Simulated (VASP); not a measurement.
# PaSi2 (P6/mmm) in VASP: single point with PBE

Aim: the single point of PaSi2 with PBE.

All numbers are computed with VASP 6.6.1; they aren't measurements. Logs are shortened: lines on timing, memory, paths and dates and some standing lists are left out, and cuts for length are marked.

### Step 1. The cell of the first run

The structure is hexagonal, space group P6/mmm (No. 191). The conventional cell has a = 4.050 Å, b = 4.050 Å, c = 3.928 Å, α = 90.00°, β = 90.00°, γ = 120.00°. Pa (site symmetry 6/mmm) has 12 Si at 3.05 Å and 8 Pa at 3.93 to 4.05 Å within 4.1 Å. Si (site symmetry -6m2) has 3 Si at 2.34 Å and 6 Pa at 3.05 Å within 3.1 Å.

### Step 2. Single point, PBE, collinear spin

Input file POSCAR:

```
PaSi2
1.0
    4.0502027269      0.0000000000      0.0000000000
   -2.0251013635      3.5075784520      0.0000000000
    0.0000000000      0.0000000000      3.9280530309
Pa Si
1 2
Direct
    0.0000000000      0.0000000000      0.0000000000
    0.3333333333      0.6666666667      0.5000000000
    0.6666666667      0.3333333333      0.5000000000
```

Input file INCAR.step1:

```
SYSTEM = PaSi2
PREC = Accurate ; ENCUT = 520
EDIFF = 1E-7 ; ISMEAR = 0
SIGMA = 0.05 ; LREAL = .FALSE.
LASPH = .TRUE. ; NELM = 150
ALGO = Normal ; ISIF = 2
LWAVE = .FALSE. ; LCHARG = .TRUE.
ISPIN = 2 ; MAGMOM = 0.05 0 0
LMAXMIX = 6 ; GGA = PE
NBANDS = 22
```

Input file KPOINTS.step1:

```
Automatic mesh
0
G
  10 10 10
  0 0 0
```

Input file INCAR.step2:

```
SYSTEM = PaSi2
PREC = Accurate ; ENCUT = 520
EDIFF = 1E-7 ; ISMEAR = -5
SIGMA = 0.05 ; LREAL = .FALSE.
LASPH = .TRUE. ; NELM = 150
ALGO = Normal ; ISIF = 2
LWAVE = .FALSE. ; LCHARG = .FALSE.
ISPIN = 2 ; MAGMOM = 0.05 0 0
LORBIT = 11 ; LMAXMIX = 6
GGA = PE ; NBANDS = 22
NEDOS = 2001 ; ICHARG = 11
```

Input file KPOINTS.step2:

```
Automatic mesh
0
G
  15 15 15
  0 0 0
```

Potentials or basis: VASP PAW PBE potentials, release 64 (Pa, Si).

Started as:

```
> cat potpaw_PBE.64/Pa/POTCAR potpaw_PBE.64/Si/POTCAR > POTCAR
> cp INCAR.step1 INCAR
> cp KPOINTS.step1 KPOINTS
> mpirun -np 1 vasp_std > vasp.out
> cp INCAR.step2 INCAR
> cp KPOINTS.step2 KPOINTS
> mpirun -np 1 vasp_std > vasp.out
```

OUTCAR:

```text
SYSTEM = PaSi2
   PREC = Accurate
   ENCUT = 520
   EDIFF = 1E-7
   ISMEAR = -5
   LREAL = .FALSE.
   LASPH = .TRUE.
   NELM = 150
   ISIF = 2
   ISPIN = 2
   LORBIT = 11
   GGA = PE
   ICHARG = 11

 ion  position               nearest neighbor table
   1  0.000  0.000  0.000-   2 3.05   3 3.05   2 3.05   3 3.05   3 3.05   3 3.05   2 3.05   2 3.05
                             3 3.05   3 3.05   2 3.05   2 3.05
   2  0.333  0.667  0.500-   3 2.34   3 2.34   3 2.34   1 3.05   1 3.05   1 3.05   1 3.05   1 3.05
                             1 3.05
   3  0.667  0.333  0.500-   2 2.34   2 2.34   2 2.34   1 3.05   1 3.05   1 3.05   1 3.05   1 3.05
                             1 3.05

  LATTYP: Found a hexagonal cell.
 ALAT       =     4.0502027269
 C/A-ratio  =     0.9698410909

  Lattice vectors:

 A1 = (   4.0502027269,   0.0000000000,   0.0000000000)
 A2 = (  -2.0251013635,   3.5075784520,   0.0000000000)
 A3 = (   0.0000000000,   0.0000000000,   3.9280530309)

Analysis of symmetry for initial positions (statically):
=====================================================================
 Subroutine PRICEL returns:
 Original cell was already a primitive cell.

 Routine SETGRP: Setting up the symmetry group for a
 hexagonal supercell.

 Subroutine GETGRP returns: Found 24 space group operations
 (whereof 24 operations were pure point group operations)
 out of a pool of 24 trial point group operations.

The static configuration has the point symmetry D_6h.

Analysis of symmetry for dynamics (positions and initial velocities):
=====================================================================
 Subroutine PRICEL returns:
 Original cell was already a primitive cell.

 Routine SETGRP: Setting up the symmetry group for a
 hexagonal supercell.

 Subroutine GETGRP returns: Found 24 space group operations
 (whereof 24 operations were pure point group operations)
 out of a pool of 24 trial point group operations.

The dynamic configuration has the point symmetry D_6h.

Analysis of structural, dynamic, and magnetic symmetry:
=====================================================================
 Subroutine PRICEL returns:
 Original cell was already a primitive cell.

 Routine SETGRP: Setting up the symmetry group for a
 hexagonal supercell.

 Subroutine GETGRP returns: Found 24 space group operations
 (whereof 24 operations were pure point group operations)
 out of a pool of 24 trial point group operations.

The overall configuration has the point symmetry D_6h.

 Subroutine INISYM returns: Found 24 space group operations
 (whereof 24 operations are pure point group operations),
 and found     1 'primitive' translations

----------------------------------------------------------------------------------------

                                     Primitive cell

  volume of cell :      55.8035

  direct lattice vectors                    reciprocal lattice vectors
     4.050202727  0.000000000  0.000000000     0.246901221  0.142548487  0.000000000
    -2.025101364  3.507578452  0.000000000     0.000000000  0.285096973  0.000000000
     0.000000000  0.000000000  3.928053031     0.000000000  0.000000000  0.254579048

  length of vectors
     4.050202727  4.050202727  3.928053031     0.285096973  0.285096973  0.254579048

  position of ions in fractional coordinates (direct lattice)
     0.000000000  0.000000000  0.000000000
     0.333333333  0.666666667  0.500000000
     0.666666667  0.333333333  0.500000000

  ion indices of the primitive-cell ions
   primitive index   ion index
                 1           1
                 2           2
                 3           3

----------------------------------------------------------------------------------------

 KPOINTS: Automatic mesh

Automatic generation of k-mesh.
 Grid dimensions read from file:
 generate k-points for:   15   15   15

 Generating k-lattice:

  Cartesian coordinates                     Fractional coordinates (reciprocal lattice)
     0.016460081  0.009503232  0.000000000     0.066666667  0.000000000  0.000000000
     0.000000000  0.019006465  0.000000000     0.000000000  0.066666667  0.000000000
     0.000000000  0.000000000  0.016971937     0.000000000  0.000000000  0.066666667

  Length of vectors
     0.019006465  0.019006465  0.016971937

  Shift w.r.t. Gamma in fractional coordinates (k-lattice)
     0.000000000  0.000000000  0.000000000

 TETIRR: Found   3324 inequivalent tetrahedra from    20250

 Subroutine IBZKPT returns following result:
 ===========================================

 Found    216 irreducible k-points:

 Following reciprocal coordinates:
            Coordinates               Weight
  0.000000  0.000000  0.000000      1.000000
  0.066667 -0.000000  0.000000      6.000000
  0.133333 -0.000000  0.000000      6.000000
  0.200000 -0.000000  0.000000      6.000000
  0.266667 -0.000000  0.000000      6.000000
  0.333333 -0.000000  0.000000      6.000000
[... 16 lines left out ...]
  0.333333  0.200000  0.000000     12.000000
  0.400000  0.200000  0.000000      6.000000
 [... further k-points ...]
   k-points           NKPTS =    216   k-points in BZ     NKDIM =    216   number of bands    NBANDS=     22
   number of dos      NEDOS =   2001   number of ions     NIONS =      3
   total plane-waves  NPLWV =  27000
   dimension x,y,z NGX =    30 NGY =   30 NGZ =   30
   dimension x,y,z NGXF=    60 NGYF=   60 NGZF=   60
   ions per type =               1   2
   NGX,Y,Z   is equivalent  to a cutoff of  12.31, 12.31, 12.70 a.u.
   NGXF,Y,Z  is equivalent  to a cutoff of  24.63, 24.63, 25.39 a.u.
 SYSTEM =  PaSi2
   PREC   = accura    normal or accurate (medium, high low for compatibility)
   ISTART =      0    job   : 0-new  1-cont  2-samecut
   ICHARG =     11    charge: 1-file 2-atom 10-const
   ISPIN  =      2    spin polarized calculation?
   LNONCOLLINEAR =      F non collinear calculations
   LSORBIT =      F    spin-orbit coupling
   LASPH  =      T    aspherical Exc in radial PAW
   ENCUT  =  520.0 eV  38.22 Ry    6.18 a.u.   7.53  7.53  7.30*2*pi/ulx,y,z
   NELM   =    150;   NELMIN=  2; NELMDL=  0     # of ELM steps
   EDIFF  = 0.1E-06   stopping-criterion for ELM
   LREAL  =      F    real-space projection
   EDIFFG = 0.1E-05   stopping-criterion for IOM
   NSW    =      0    number of steps for IOM
   IBRION =     -1    ionic relax: 0-MD 1-quasi-New 2-CG
   NFREE  =      0    steps in history (QN), initial steepest desc. (CG)
   ISIF   =      2    stress and relaxation
   ISYM   =      2    0-nonsym 1-usesym 2-fastsym
   POTIM  = 0.5000    time-step for ionic-motion
   TEBEG  =    0.0;   TEEND  =   0.0 temperature during run
   PSTRESS=    0.0 pullay stress
   NELECT =      21.0000    total number of electrons
   NUPDOWN=      -1.0000    fix difference up-down
   EMIN   =  10.00;   EMAX   =-10.00  energy-range for DOS
   EFERMI =   0.00;   METHOD = LEGACY
   ISMEAR =    -5;   SIGMA  =   0.05  broadening in eV -4-tet -1-fermi 0-gaus
   EFERMI_NEDOS =   21; number of points for ismear=-14 and -15
   IALGO  =     38    algorithm
   IMIX   =      4    mixing-type and parameters
     AMIX     =   0.40;   BMIX     =  1.00
     AMIX_MAG =   1.60;   BMIX_MAG =  1.00
  volume/ion in A,a.u.               =      18.60       125.53
  Fermi-wavevector in a.u.,A,eV,Ry     =   1.181936  2.233536 19.006979  1.396974
  Thomas-Fermi vector in A             =   2.318200
   LORBIT       =     11    0 simple, 1 ext, 2 COOP (PROOUT), +10 PAW based schemes
   GGA     = PE    functional components
   LHFCALC =     F    Hartree Fock is set to
   AEXX    =    0.0000 exact exchange contribution
   IVDW    =     0    specifies the selected vdW correction
   LEPSILON=     F    determine dielectric tensor
   LRPA    =     F    only Hartree local field effects (RPA)
 spin polarized calculation
 Fermi weights with tetrahedron method with Bloechl corrections
  energy-cutoff  :      520.00
  volume of cell :       55.80
 maximum number of plane-waves:      1530
 NGX is ok and might be reduce to    30

 number of electron      20.9999999 magnetization      -0.0000065

 Free energy of the ion-electron system (eV)
  ---------------------------------------------------
  ext. energy  EPLUGINS =         0.00000000
  ---------------------------------------------------
  free energy    TOTEN  =       -21.85267116 eV

  energy without entropy =      -21.85267116  energy(sigma->0) =      -21.85267116

 E-fermi :  10.9087     XC(G=0): -11.4094

 val. band max:       10.9701968543   @ k =   0.1333   0.1333   0.1333
 cond. band min:      10.8421391077   @ k =   0.3333   0.3333   0.0000
 fundamental gap:     -0.1280577466
 Fermi energy:        10.9086585515

 spin component 1

 k-point     1 :       0.0000    0.0000    0.0000
  band No.  band energies     occupation
      1     -31.1546      1.00000
      2      -7.4855      1.00000
      3      -7.4753      1.00000
      4      -7.4753      1.00000
      5      -1.1854      1.00000
      6       7.1486      1.00000
[... 574 lines left out ...]
      6       2.4911      1.00000
[... 14 lines left out ...]
     21      16.3832      0.00000
     22      17.4502      0.00000

 [... further k-points ...]

 spin component 2

 k-point     1 :       0.0000    0.0000    0.0000
  band No.  band energies     occupation
      1     -31.1546      1.00000
      2      -7.4855      1.00000
      3      -7.4753      1.00000
      4      -7.4753      1.00000
      5      -1.1854      1.00000
      6       7.1486      1.00000
[... 574 lines left out ...]
      6       2.4911      1.00000
[... 14 lines left out ...]
     21      16.3832      0.00000
     22      17.4502      0.00000

 [... further k-points ...]

------------------------ aborting loop because EDIFF is reached ----------------------------------------

  FORCE on cell =-STRESS in cart. coord.  units (eV):
  Direction    XX          YY          ZZ          XY          YZ          ZX
  --------------------------------------------------------------------------------------
  -------------------------------------------------------------------------------------
  Total       -0.0179312     -0.0179312     -0.0256881      0.0000000      0.0000000      0.0000000
  in kB       -0.5148226     -0.5148226     -0.7375316      0.0000000      0.0000000      0.0000000
  external PRESSURE =      -0.5890589 kB  Pullay stress =       0.0000000 kB

 VOLUME and BASIS-vectors are now :
 -----------------------------------------------------------------------------
  energy-cutoff  :      520.00
  volume of cell :       55.80
      direct lattice vectors                 reciprocal lattice vectors
     4.050202727  0.000000000  0.000000000     0.246901221  0.142548487  0.000000000
    -2.025101364  3.507578452  0.000000000     0.000000000  0.285096973  0.000000000
     0.000000000  0.000000000  3.928053031     0.000000000  0.000000000  0.254579048

 POSITION                                       TOTAL-FORCE (eV/Angst)
 -----------------------------------------------------------------------------------
      0.00000      0.00000      0.00000         0.000000     -0.000000     -0.000000
     -0.00000      2.33839      1.96403         0.000000     -0.000000      0.000000
      2.02510      1.16919      1.96403        -0.000000      0.000000     -0.000000
 -----------------------------------------------------------------------------------
    total drift:                               -0.000000     -0.000000      0.000000

  FREE ENERGIE OF THE ION-ELECTRON SYSTEM (eV)
  ---------------------------------------------------
  free  energy   TOTEN  =       -21.8526711632 eV

  energy  without entropy=      -21.8526711632  energy(sigma->0) =      -21.85267116

 total charge

# of ion       s       p       d       f       tot
--------------------------------------------------
    1        2.132   5.899   1.259   1.341  10.632
    2        0.739   0.950   0.000   0.000   1.689
    3        0.739   0.950   0.000   0.000   1.689
--------------------------------------------------
tot          3.611   7.799   1.259   1.341  14.010

 magnetization (x)

# of ion       s       p       d       f       tot
--------------------------------------------------
    1        0.000  -0.000  -0.000  -0.000  -0.000
    2        0.000   0.000   0.000   0.000   0.000
    3        0.000   0.000   0.000   0.000   0.000
--------------------------------------------------
tot          0.000   0.000  -0.000  -0.000  -0.000
```

Run time: 3.8 min. Hardware: 1 thread of Intel Xeon 6975P-C (Granite Rapids), shared host; peak memory 0.5 GiB.

What came out:

```
Net moment                                            : 0.00 μB per cell
Valence electrons inside the program's atomic spheres : Pa 10.63; Si 1.69
```

Caveat: spin-orbit coupling is left out, which moves the levels of the heavy elements.
